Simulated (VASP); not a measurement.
# Sn3GeO4 (P4mm) in VASP: a series of runs

Runs on Sn3GeO4. Level: PBE. Tasks: single point, relaxation of shape and atoms at fixed volume.

All numbers are computed with VASP 6.6.1; they aren't measurements. Logs are shortened: lines on timing, memory, paths and dates and some standing lists are left out, and cuts for length are marked.

### 1 The cell of the first run

The structure is tetragonal, space group P4mm (No. 99). The conventional cell has a = 3.798 Å, b = 3.798 Å, c = 9.666 Å, α = 90.00°, β = 90.00°, γ = 90.00°. Sn (site symmetry 4mm) has 4 O at 2.24 Å within 3.0 Å. Sn (site symmetry 4mm) has 4 O at 2.24 Å within 3.0 Å. Within 3.0 Å of Sn (site symmetry 4mm) lie 4 O at 2.23 Å. Ge (site symmetry 4mm) has 4 O at 2.13 Å within 2.8 Å. O (site symmetry 2mm) has 4 Sn at 2.23 to 2.24 Å and 4 O at 2.69 Å within 3.0 Å. O (site symmetry 2mm) has 2 Ge at 2.13 Å and 2 Sn at 2.24 Å and 4 O at 2.69 Å within 2.8 Å.

### 2 Single point, PBE (17.43 Å³/atom)

File INCAR:

```
ALGO = Normal ; EDIFF = 1E-6
ENCUT = 520 ; GGA = PE
ISIF = 2 ; ISMEAR = 0
LASPH = T ; LCHARG = F
LREAL = F ; LWAVE = F
NBANDS = 50 ; NELM = 100
PREC = Accurate ; SIGMA = 0.02
```

File KPOINTS:

```
k-points
0
Gamma
  8 8 4
```

File POSCAR:

```
Sn3GeO4
1.0
    3.7978084759      0.0000000000      0.0000000000
    0.0000000000      3.7978084759      0.0000000000
    0.0000000000      0.0000000000      9.6655284218
Sn Ge O
3 1 4
Direct
    0.5000000000      0.5000000000      0.1269894977
    0.5000000000      0.5000000000      0.6123719524
    0.0000000000      0.0000000000      0.8826316418
    0.0000000000      0.0000000000      0.3896947958
    0.0000000000      0.5000000000      0.0040963619
    0.0000000000      0.5000000000      0.4900591943
    0.5000000000      0.0000000000      0.0040963619
    0.5000000000      0.0000000000      0.4900591943
```

Potentials or basis: VASP PAW PBE potentials, release 64 (Sn_d, Ge_d, O).

Started as:

```console
$ cat potpaw_PBE.64/Sn_d/POTCAR potpaw_PBE.64/Ge_d/POTCAR potpaw_PBE.64/O/POTCAR > POTCAR
$ mpirun -np 1 vasp_std > vasp.out
```

OUTCAR:

```text
EDIFF = 1E-6
   ENCUT = 520
   GGA = PE
   ISIF = 2
   ISMEAR = 0
   LASPH = T
   LREAL = F
   NELM = 100
   PREC = Accurate

 ion  position               nearest neighbor table
   1  0.500  0.500  0.127-   5 2.24   7 2.24   7 2.24   5 2.24   3 3.58   3 3.58   3 3.58   3 3.58

   2  0.500  0.500  0.612-   6 2.24   8 2.24   8 2.24   6 2.24   3 3.75   3 3.75   3 3.75   3 3.75

   3  0.000  0.000  0.883-   5 2.23   7 2.23   5 2.23   7 2.23   1 3.58   1 3.58   1 3.58   1 3.58
                             2 3.75   2 3.75   2 3.75   2 3.75
   4  0.000  0.000  0.390-   6 2.13   8 2.13   6 2.13   8 2.13
   5  0.000  0.500  0.004-   3 2.23   3 2.23   1 2.24   1 2.24
   6  0.000  0.500  0.490-   4 2.13   4 2.13   2 2.24   2 2.24
   7  0.500  0.000  0.004-   3 2.23   3 2.23   1 2.24   1 2.24
   8  0.500  0.000  0.490-   4 2.13   4 2.13   2 2.24   2 2.24

  LATTYP: Found a simple tetragonal cell.
 ALAT       =     3.7978084759
 C/A-ratio  =     2.5450278715

  Lattice vectors:

 A1 = (   3.7978084759,   0.0000000000,   0.0000000000)
 A2 = (   0.0000000000,   3.7978084759,   0.0000000000)
 A3 = (   0.0000000000,   0.0000000000,   9.6655284218)

Analysis of symmetry for initial positions (statically):
=====================================================================
 Subroutine PRICEL returns:
 Original cell was already a primitive cell.

 Routine SETGRP: Setting up the symmetry group for a
 simple tetragonal supercell.

 Subroutine GETGRP returns: Found  8 space group operations
 (whereof  8 operations were pure point group operations)
 out of a pool of 16 trial point group operations.

The static configuration has the point symmetry C_4v.

Analysis of symmetry for dynamics (positions and initial velocities):
=====================================================================
 Subroutine PRICEL returns:
 Original cell was already a primitive cell.

 Routine SETGRP: Setting up the symmetry group for a
 simple tetragonal supercell.

 Subroutine GETGRP returns: Found  8 space group operations
 (whereof  8 operations were pure point group operations)
 out of a pool of 16 trial point group operations.

The dynamic configuration has the point symmetry C_4v.

 Subroutine INISYM returns: Found  8 space group operations
 (whereof  8 operations are pure point group operations),
 and found     1 'primitive' translations

----------------------------------------------------------------------------------------

                                     Primitive cell

  volume of cell :     139.4093

  direct lattice vectors                    reciprocal lattice vectors
     3.797808476  0.000000000  0.000000000     0.263309750  0.000000000  0.000000000
     0.000000000  3.797808476  0.000000000     0.000000000  0.263309750  0.000000000
     0.000000000  0.000000000  9.665528422     0.000000000  0.000000000  0.103460458

  length of vectors
     3.797808476  3.797808476  9.665528422     0.263309750  0.263309750  0.103460458

  position of ions in fractional coordinates (direct lattice)
     0.500000000  0.500000000  0.126989498
     0.500000000  0.500000000  0.612371952
     0.000000000  0.000000000  0.882631642
     0.000000000  0.000000000  0.389694796
     0.000000000  0.500000000  0.004096362
     0.000000000  0.500000000  0.490059194
     0.500000000  0.000000000  0.004096362
     0.500000000  0.000000000  0.490059194

  ion indices of the primitive-cell ions
   primitive index   ion index
                 1           1
                 2           2
                 3           3
                 4           4
                 5           5
                 6           6
                 7           7
                 8           8

----------------------------------------------------------------------------------------

 KPOINTS: k-points

Automatic generation of k-mesh.
 Grid dimensions read from file:
 generate k-points for:    8    8    4

 Generating k-lattice:

  Cartesian coordinates                     Fractional coordinates (reciprocal lattice)
     0.032913719  0.000000000  0.000000000     0.125000000  0.000000000  0.000000000
     0.000000000  0.032913719  0.000000000     0.000000000  0.125000000  0.000000000
     0.000000000  0.000000000  0.025865115     0.000000000  0.000000000  0.250000000

  Length of vectors
     0.032913719  0.032913719  0.025865115

  Shift w.r.t. Gamma in fractional coordinates (k-lattice)
     0.000000000  0.000000000  0.000000000

 Subroutine IBZKPT returns following result:
 ===========================================

 Found     45 irreducible k-points:

 Following reciprocal coordinates:
            Coordinates               Weight
  0.000000  0.000000  0.000000      1.000000
  0.125000  0.000000  0.000000      4.000000
  0.250000  0.000000  0.000000      4.000000
  0.375000  0.000000  0.000000      4.000000
  0.500000  0.000000  0.000000      2.000000
  0.125000  0.125000  0.000000      4.000000
[... 16 lines left out ...]
  0.375000  0.125000  0.250000     16.000000
  0.500000  0.125000  0.250000      8.000000
 [... further k-points ...]
   k-points           NKPTS =     45   k-points in BZ     NKDIM =     45   number of bands    NBANDS=     50
   number of dos      NEDOS =    301   number of ions     NIONS =      8
   total plane-waves  NPLWV =  56448
   dimension x,y,z NGX =    28 NGY =   28 NGZ =   72
   dimension x,y,z NGXF=    56 NGYF=   56 NGZF=  144
   ions per type =               3   1   4
   NGX,Y,Z   is equivalent  to a cutoff of  12.26, 12.26, 12.38 a.u.
   NGXF,Y,Z  is equivalent  to a cutoff of  24.51, 24.51, 24.77 a.u.
 SYSTEM =  unknown system
   PREC   = accura    normal or accurate (medium, high low for compatibility)
   ISTART =      0    job   : 0-new  1-cont  2-samecut
   ICHARG =      2    charge: 1-file 2-atom 10-const
   ISPIN  =      1    spin polarized calculation?
   LNONCOLLINEAR =      F non collinear calculations
   LSORBIT =      F    spin-orbit coupling
   LASPH  =      T    aspherical Exc in radial PAW
   ENCUT  =  520.0 eV  38.22 Ry    6.18 a.u.   7.06  7.06 17.97*2*pi/ulx,y,z
   NELM   =    100;   NELMIN=  2; NELMDL= -5     # of ELM steps
   EDIFF  = 0.1E-05   stopping-criterion for ELM
   LREAL  =      F    real-space projection
   EDIFFG = 0.1E-04   stopping-criterion for IOM
   NSW    =      0    number of steps for IOM
   IBRION =     -1    ionic relax: 0-MD 1-quasi-New 2-CG
   NFREE  =      0    steps in history (QN), initial steepest desc. (CG)
   ISIF   =      2    stress and relaxation
   ISYM   =      2    0-nonsym 1-usesym 2-fastsym
   POTIM  = 0.5000    time-step for ionic-motion
   TEBEG  =    0.0;   TEEND  =   0.0 temperature during run
   PSTRESS=    0.0 pullay stress
   NELECT =      80.0000    total number of electrons
   NUPDOWN=      -1.0000    fix difference up-down
   EMIN   =  10.00;   EMAX   =-10.00  energy-range for DOS
   EFERMI =   0.00;   METHOD = LEGACY
   ISMEAR =     0;   SIGMA  =   0.02  broadening in eV -4-tet -1-fermi 0-gaus
   EFERMI_NEDOS =   21; number of points for ismear=-14 and -15
   IALGO  =     38    algorithm
   IMIX   =      4    mixing-type and parameters
     AMIX     =   0.40;   BMIX     =  1.00
     AMIX_MAG =   1.60;   BMIX_MAG =  1.00
  volume/ion in A,a.u.               =      17.43       117.60
  Fermi-wavevector in a.u.,A,eV,Ry     =   1.360424  2.570828 25.181026  1.850753
  Thomas-Fermi vector in A             =   2.487087
   LORBIT       =      0    0 simple, 1 ext, 2 COOP (PROOUT), +10 PAW based schemes
   GGA     = PE    functional components
   LHFCALC =     F    Hartree Fock is set to
   AEXX    =    0.0000 exact exchange contribution
   IVDW    =     0    specifies the selected vdW correction
   LEPSILON=     F    determine dielectric tensor
   LRPA    =     F    only Hartree local field effects (RPA)
 non-spin polarized calculation
 Gauss-broadening in eV      SIGMA  =   0.02
  energy-cutoff  :      520.00
  volume of cell :      139.41
 maximum number of plane-waves:      3780
   NGX = 15   NGY = 15   NGZ = 35

 number of electron      79.9999967 magnetization

 Free energy of the ion-electron system (eV)
  ---------------------------------------------------
  ext. energy  EPLUGINS =         0.00000000
  ---------------------------------------------------
  free energy    TOTEN  =       -45.59614178 eV

  energy without entropy =      -45.59614178  energy(sigma->0) =      -45.59614178

 E-fermi :   6.1083     XC(G=0): -10.1124

 val. band max:        5.9808429834   @ k =   0.1250   0.1250   0.0000
 cond. band min:       6.5946956483   @ k =   0.5000   0.5000   0.0000
 fundamental gap:      0.6138526649
 Fermi energy:         6.1082936724

 k-point     1 :       0.0000    0.0000    0.0000
  band No.  band energies     occupation
      1     -18.7432      2.00000
      2     -18.6793      2.00000
      3     -18.6695      2.00000
      4     -18.6695      2.00000
      5     -18.6564      2.00000
      6     -15.6064      2.00000
[... 42 lines left out ...]
     49      11.8707      0.00000
     50      11.8707      0.00000

 k-point     2 :       0.1250    0.0000    0.0000
  band No.  band energies     occupation
      1     -18.7402      2.00000
      2     -18.6798      2.00000
      3     -18.6728      2.00000
      4     -18.6695      2.00000
      5     -18.6550      2.00000
      6     -15.5996      2.00000
[... 42 lines left out ...]
     49      11.5305      0.00000
     50      11.9552      0.00000

 k-point     3 :       0.2500    0.0000    0.0000
  band No.  band energies     occupation
      1     -18.7326      2.00000
      2     -18.6810      2.00000
      3     -18.6804      2.00000
      4     -18.6693      2.00000
      5     -18.6523      2.00000
      6     -15.5808      2.00000
[... 1102 lines left out ...]
     49      12.2539      0.00000
     50      12.4525      0.00000

 k-point    24 :       0.5000    0.1250    0.2500
  band No.  band energies     occupation
      1     -18.7158      2.00000
      2     -18.6934      2.00000
      3     -18.6832      2.00000
      4     -18.6711      2.00000
      5     -18.6483      2.00000
      6     -15.5045      2.00000
[... 42 lines left out ...]
     49      12.3304      0.00000
     50      12.9123      0.00000

 [... further k-points ...]
[... 5 lines left out ...]
  --------------------------------------------------------------------------------------
  -------------------------------------------------------------------------------------
  Total        0.8585679      0.8585679      0.7613757      0.0000000     -0.0000000      0.0000000
  in kB        9.8671904      9.8671904      8.7501983      0.0000000     -0.0000000      0.0000000
  external PRESSURE =       9.4948597 kB  Pullay stress =       0.0000000 kB

 VOLUME and BASIS-vectors are now :
 -----------------------------------------------------------------------------
  energy-cutoff  :      520.00
  volume of cell :      139.41
      direct lattice vectors                 reciprocal lattice vectors
     3.797808476  0.000000000  0.000000000     0.263309750  0.000000000  0.000000000
     0.000000000  3.797808476  0.000000000     0.000000000  0.263309750  0.000000000
     0.000000000  0.000000000  9.665528422     0.000000000  0.000000000  0.103460458

 POSITION                                       TOTAL-FORCE (eV/Angst)
 -----------------------------------------------------------------------------------
      1.89890      1.89890      1.22742         0.000000      0.000000      0.079232
      1.89890      1.89890      5.91890         0.000000      0.000000      0.076145
      0.00000      0.00000      8.53110        -0.000000     -0.000000     -0.090526
      0.00000      0.00000      3.76661        -0.000000      0.000000     -0.056861
      0.00000      1.89890      0.03959        -0.000000     -0.000000      0.008496
      0.00000      1.89890      4.73668        -0.000000      0.000000     -0.012491
      1.89890      0.00000      0.03959        -0.000000      0.000000      0.008496
      1.89890      0.00000      4.73668        -0.000000      0.000000     -0.012491
 -----------------------------------------------------------------------------------
    total drift:                                0.000000     -0.000000      0.000160

  FREE ENERGIE OF THE ION-ELECTRON SYSTEM (eV)
  ---------------------------------------------------
  free  energy   TOTEN  =       -45.5961417803 eV

  energy  without entropy=      -45.5961417803  energy(sigma->0) =      -45.59614178
```

It took 6.4 min on 1 thread of Intel Xeon Platinum 8259CL at 2.50GHz (Skylake/Cascade Lake), shared host; peak memory 0.39 GiB.

Results:

```
Free energy            : -45.5961 eV
Pressure               : 0.9 GPa
Largest force          : 0.091 eV/Å
Band gap on the k mesh : 0.61 eV (least direct gap 1.60 eV)
```

Forces on the atoms (eV/Å):
```
Sn   0.000  0.000  0.079
Sn   0.000  0.000  0.076
Sn   0.000  0.000 -0.091
Ge   0.000  0.000 -0.057
O    0.000  0.000  0.008
O    0.000  0.000 -0.012
O    0.000  0.000  0.008
O    0.000  0.000 -0.012
```

Stress tensor (GPa, compression positive):
```
0.99 0.00 0.00
0.00 0.99 0.00
0.00 0.00 0.88
```

Caveat: spin-orbit coupling is left out, which moves the levels of the heavy elements. A k mesh can miss the band edges.

### 3 Single point, PBE

This run uses another cell than the first one, of 17.97 Å³/atom.

File INCAR:

```
PREC = Accurate ; ENCUT = 520
EDIFF = 1E-6 ; ISMEAR = 0
SIGMA = 0.02 ; LREAL = F
LASPH = T ; NELM = 60
ALGO = Normal ; ISIF = 2
LWAVE = F ; LCHARG = F
GGA = PE ; NBANDS = 50
```

File KPOINTS:

```
Automatic mesh
0
Gamma
  8 8 4
```

File POSCAR:

```
Sn3GeO4
1.0
    3.8105637000      0.0000000000      0.0000000000
    0.0000000000      3.8105637000      0.0000000000
    0.0000000000      0.0000000000      9.8978652000
Sn Ge O
3 1 4
Direct
    0.5000000000      0.5000000000      0.1243020000
    0.5000000000      0.5000000000      0.6092240000
    0.0000000000      0.0000000000      0.8857500000
    0.0000000000      0.0000000000      0.3918130000
    0.0000000000      0.5000000000      0.0045120000
    0.0000000000      0.5000000000      0.4899430000
    0.5000000000      0.0000000000      0.0045120000
    0.5000000000      0.0000000000      0.4899430000
```

Potentials or basis: VASP PAW PBE potentials, release 64 (Sn_d, Ge_d, O).

Started as:

```console
$ cat potpaw_PBE.64/Sn_d/POTCAR potpaw_PBE.64/Ge_d/POTCAR potpaw_PBE.64/O/POTCAR > POTCAR
$ mpirun -np 1 vasp_std > vasp.out
```

It took 8.3 min on 1 thread of Intel Xeon Platinum 8259CL at 2.50GHz (Skylake/Cascade Lake), shared host; peak memory 0.41 GiB.

It converged, with:

```yaml
Free_energy: -45.6067 eV
Pressure: 0.2 GPa
Largest_force: 0.084 eV/Å
Band_gap_on_the_k_mesh: 0.80 eV (least direct gap 1.63 eV)
```

Forces on the atoms (eV/Å):
```
Sn   0.000  0.000  0.081
Sn   0.000  0.000  0.074
Sn   0.000  0.000 -0.084
Ge   0.000  0.000 -0.060
O    0.000  0.000  0.001
O    0.000  0.000 -0.007
O    0.000  0.000  0.001
O    0.000  0.000 -0.007
```

Levels at points of the mesh, in eV from the valence-band top:
| k point | band 38 | band 39 | band 40 | band 41 | band 42 | band 43 |
| --- | --- | --- | --- | --- | --- | --- |
| (0.00, 0.00, 0.00) | -2.59 | -1.64 | -0.13 | 1.62 | 2.42 | 3.56 |
| (0.50, 0.00, 0.00) | -2.10 | -1.33 | -1.24 | 2.58 | 2.92 | 3.05 |
| (0.50, 0.50, 0.00) | -1.93 | -1.66 | -1.42 | 0.80 | 0.80 | 3.04 |
| (0.00, 0.00, 0.50) | -2.59 | -0.93 | -0.21 | 1.42 | 2.21 | 4.04 |
| (0.50, 0.00, 0.50) | -1.72 | -1.65 | -1.59 | 2.64 | 2.97 | 3.02 |
| (0.50, 0.50, 0.50) | -1.87 | -1.84 | -1.73 | 1.45 | 1.45 | 1.75 |

Caveat: spin-orbit coupling is left out, which moves the levels of the heavy elements.

(Part 1 of 2 ends here.)
